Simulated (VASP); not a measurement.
# Rb2ThSi3O9 (P6_3/m) in VASP: further runs, part 2 of 2

VASP 6.6.1. The steps go on from the part before.

### Step 3. Electric field gradients, r2SCAN

File POSCAR:

```
Rb2ThSi3O9
1.0
    7.3064000000      0.0000000000      0.0000000000
   -3.6532000000      6.3275280102      0.0000000000
    0.0000000000      0.0000000000     10.6040000000
Rb Th Si O
4 2 6 18
Direct
    0.6666666667      0.3333333333      0.0568902060
    0.3333333333      0.6666666667      0.5568902060
    0.3333333333      0.6666666667      0.9431097940
    0.6666666667      0.3333333333      0.4431097940
    0.0000000000      0.0000000000      0.0000000000
    0.0000000000      0.0000000000      0.5000000000
    0.5991874903      0.7279300434      0.2500000000
    0.8712574469      0.5991874903      0.7500000000
    0.2720699566      0.8712574469      0.2500000000
    0.4008125097      0.2720699566      0.7500000000
    0.1287425531      0.4008125097      0.2500000000
    0.7279300434      0.1287425531      0.7500000000
    0.2490772381      0.9761403561      0.1211781577
    0.2729368820      0.2490772381      0.6211781577
    0.0238596439      0.2729368820      0.1211781577
    0.7509227619      0.0238596439      0.6211781577
    0.7270631180      0.7509227619      0.1211781577
    0.9761403561      0.7270631180      0.6211781577
    0.7509227619      0.0238596439      0.8788218423
    0.7270631180      0.7509227619      0.3788218423
    0.9761403561      0.7270631180      0.8788218423
    0.2490772381      0.9761403561      0.3788218423
    0.2729368820      0.2490772381      0.8788218423
    0.0238596439      0.2729368820      0.3788218423
    0.3865700677      0.4874649199      0.2500000000
    0.8991051478      0.3865700677      0.7500000000
    0.5125350801      0.8991051478      0.2500000000
    0.6134299323      0.5125350801      0.7500000000
    0.1008948522      0.6134299323      0.2500000000
    0.4874649199      0.1008948522      0.7500000000
```

File INCAR.step1:

```
SYSTEM = Rb2ThSi3O9
PREC = Accurate
ENCUT = 520
ISMEAR = -1
SIGMA = 0.02
LREAL = Auto
LASPH = .TRUE.
NELM = 100
NBANDS = 117
GGA = PE
ALGO = Normal
EDIFF = 1E-4
LWAVE = .TRUE.
LCHARG = .FALSE.
```

File INCAR.step2:

```
SYSTEM = Rb2ThSi3O9
PREC = Accurate
ENCUT = 520
EDIFF = 1E-8
ISMEAR = -1
SIGMA = 0.02
LREAL = Auto
LASPH = .TRUE.
NELM = 100
ALGO = Normal
ISIF = 2
LWAVE = .FALSE.
LCHARG = .FALSE.
METAGGA = R2SCAN
LMIXTAU = .TRUE.
LEFG = .TRUE.
NBANDS = 117
ISTART = 1
```

File KPOINTS:

```
Automatic mesh
0
G
  4 4 3
  0 0 0
```

Potentials or basis: VASP PAW PBE potentials, release 64 (Rb_sv, Th, Si, O).

On the command line:

```sh
cat potpaw_PBE.64/Rb_sv/POTCAR potpaw_PBE.64/Th/POTCAR potpaw_PBE.64/Si/POTCAR potpaw_PBE.64/O/POTCAR > POTCAR
cp INCAR.step1 INCAR
mpirun -np 1 vasp_std > vasp.out
cp INCAR.step2 INCAR
mpirun -np 1 vasp_std > vasp.out
```

OUTCAR:

```text
SYSTEM = Rb2ThSi3O9
   PREC = Accurate
   ENCUT = 520
   EDIFF = 1E-8
   ISMEAR = -1
   LREAL = Auto
   LASPH = .TRUE.
   NELM = 100
   ISIF = 2
   METAGGA = R2SCAN
   ISTART = 1

 ion  position               nearest neighbor table
   1  0.667  0.333  0.057-  15 2.94  13 2.94  17 2.94  19 3.23  21 3.23  23 3.23  27 3.46  29 3.46
                            25 3.46  26 3.60  30 3.60  28 3.60  12 3.70   8 3.70  10 3.70  11 3.76
   2  0.333  0.667  0.557-  18 2.94  16 2.94  14 2.94  22 3.23  24 3.23  20 3.23  30 3.46  26 3.46
                            28 3.46  29 3.60  27 3.60  25 3.60   9 3.70  11 3.70   7 3.70   8 3.76
   3  0.333  0.667  0.943-  21 2.94  19 2.94  23 2.94  13 3.23  15 3.23  17 3.23  30 3.46  26 3.46
                            28 3.46  29 3.60  27 3.60  25 3.60   9 3.70  11 3.70   7 3.70   8 3.76
   4  0.667  0.333  0.443-  24 2.94  22 2.94  20 2.94  16 3.23  18 3.23  14 3.23  27 3.46  29 3.46
                            25 3.46  26 3.60  30 3.60  28 3.60  12 3.70   8 3.70  10 3.70  11 3.76
   5  0.000  0.000  0.000-  15 2.30  21 2.30  17 2.30  23 2.30  13 2.30  19 2.30   1 4.26   3 4.26
                             3 4.26   1 4.26   1 4.26   3 4.26
   6  0.000  0.000  0.500-  18 2.30  24 2.30  20 2.30  14 2.30  22 2.30  16 2.30   2 4.26   4 4.26
                             2 4.26   4 4.26   4 4.26   2 4.26
   7  0.599  0.728  0.250-  17 1.62  20 1.62  27 1.66  25 1.66  11 3.05   9 3.05   2 3.70   3 3.70
                             1 3.76   4 3.76
   8  0.871  0.599  0.750-  18 1.62  21 1.62  28 1.66  26 1.66  12 3.05  10 3.05   1 3.70   4 3.70
                             3 3.76   2 3.76
[... 1211 lines left out ...]
   1     -26.558   -26.558    53.115     0.000     0.000     0.000
   2     -26.558   -26.558    53.115     0.000    -0.000    -0.000
   3     -26.558   -26.558    53.115     0.000     0.000     0.000
   4     -26.558   -26.558    53.115     0.000    -0.000    -0.000
   5     -30.039   -30.040    60.078    -0.001     0.000     0.000
   6     -30.039   -30.040    60.078    -0.001    -0.000    -0.000
[... 22 lines left out ...]
  29     -17.271    70.464   -53.193   -19.298     0.000     0.000
  30      65.243   -12.049   -53.194   -28.346     0.000    -0.000
---------------------------------------------------------------------

 Electric field gradients after diagonalization (V/A^2)
 (convention: |V_zz| > |V_xx| > |V_yy|)
----------------------------------------------------------------------
 ion       V_xx      V_yy      V_zz     asymmetry (V_yy - V_xx)/ V_zz
----------------------------------------------------------------------
   1     -26.558   -26.558    53.115       0.000
   2     -26.558   -26.558    53.115       0.000
   3     -26.558   -26.558    53.115       0.000
   4     -26.558   -26.558    53.115       0.000
   5     -30.040   -30.039    60.078       0.000
   6     -30.040   -30.039    60.078       0.000
[... 22 lines left out ...]
  29     -53.193   -21.328    74.521       0.428
  30     -53.194   -21.330    74.524       0.428
----------------------------------------------------------------------

           NMR quadrupolar parameters

 Cq : quadrupolar parameter    Cq=e*Q*V_zz/h
 eta: asymmetry parameters     (V_yy - V_xx)/ V_zz
 Q  : nuclear electric quadrupole moment in mb (millibarn)
----------------------------------------------------------------------
 ion       Cq(MHz)       eta       Q (mb)
----------------------------------------------------------------------
   1       0.128       0.000       1.000
   2       0.128       0.000       1.000
   3       0.128       0.000       1.000
   4       0.128       0.000       1.000
   5       0.145       0.000       1.000
   6       0.145       0.000       1.000
[... 22 lines left out ...]
  29       0.180       0.428       1.000
  30       0.180       0.428       1.000
----------------------------------------------------------------------
```

It took 33 min on 1 thread of Intel Xeon 6975P-C (Granite Rapids), shared host; peak memory 0.75 GiB.

What came out:

```
Free energy                             : -456.7051 eV
Pressure                                : -1.0 GPa
Largest force                           : 0.432 eV/Å
Band gap on the k mesh                  : 5.23 eV (least direct gap 5.30 eV)
Largest electric field gradient by atom : Rb +53.1; Th +60.1; Si +31.9; O +43.3, +74.5 (each value once) V/Å²
```

Forces on the atoms (eV/Å):
```
Rb   0.000  0.000 -0.013
Rb   0.000  0.000 -0.013
Rb   0.000  0.000  0.013
Rb   0.000  0.000  0.013
Th   0.000  0.000  0.000
Th   0.000  0.000  0.000
Si   0.090 -0.005  0.000
Si   0.050  0.076  0.000
Si  -0.041  0.081  0.000
Si  -0.090  0.005  0.000
Si  -0.050 -0.076  0.000
Si   0.041 -0.081  0.000
O    0.141 -0.187  0.363
O    0.232  0.028  0.363
O    0.092  0.215  0.363
O   -0.141  0.187  0.363
O   -0.232 -0.028  0.363
O   -0.092 -0.215  0.363
O   -0.141  0.187 -0.363
O   -0.232 -0.028 -0.363
O   -0.092 -0.215 -0.363
O    0.141 -0.187 -0.363
O    0.232  0.028 -0.363
O    0.092  0.215 -0.363
O   -0.265  0.258  0.000
O   -0.356 -0.100  0.000
O   -0.091 -0.358  0.000
O    0.265 -0.258  0.000
O    0.356  0.100  0.000
O    0.091  0.358  0.000
```

Electric field gradients, principal values (V/Å²):
```tsv
atom	least	middle	greatest (by size)
1 Rb	-26.558	-26.558	53.115
2 Rb	-26.558	-26.558	53.115
3 Rb	-26.558	-26.558	53.115
4 Rb	-26.558	-26.558	53.115
5 Th	-30.039	-30.040	60.078
6 Th	-30.039	-30.040	60.078
7 Si	-0.889	-30.995	31.885
8 Si	-0.889	-30.996	31.885
9 Si	-0.889	-30.996	31.885
10 Si	-0.889	-30.995	31.885
11 Si	-0.889	-30.996	31.885
12 Si	-0.889	-30.996	31.885
13 O	-20.100	-23.201	43.302
14 O	-20.102	-23.199	43.301
15 O	-20.101	-23.199	43.300
16 O	-20.100	-23.201	43.302
17 O	-20.102	-23.199	43.301
18 O	-20.101	-23.199	43.300
19 O	-20.100	-23.201	43.302
20 O	-20.102	-23.199	43.301
21 O	-20.101	-23.199	43.300
22 O	-20.100	-23.201	43.302
23 O	-20.102	-23.199	43.301
24 O	-20.101	-23.199	43.300
25 O	-21.326	-53.195	74.521
26 O	-21.328	-53.193	74.521
27 O	-21.330	-53.194	74.524
28 O	-21.326	-53.195	74.521
29 O	-21.328	-53.193	74.521
30 O	-21.330	-53.194	74.524
```

Caveat: without QUAD_EFG the Cq values of the log hold for a quadrupole moment of 1 mb, not for the nuclei; the PAW data sets were made with another functional, which shifts forces and pressure a little; spin-orbit coupling is left out, which moves the levels of the heavy elements. A k mesh can miss the band edges.
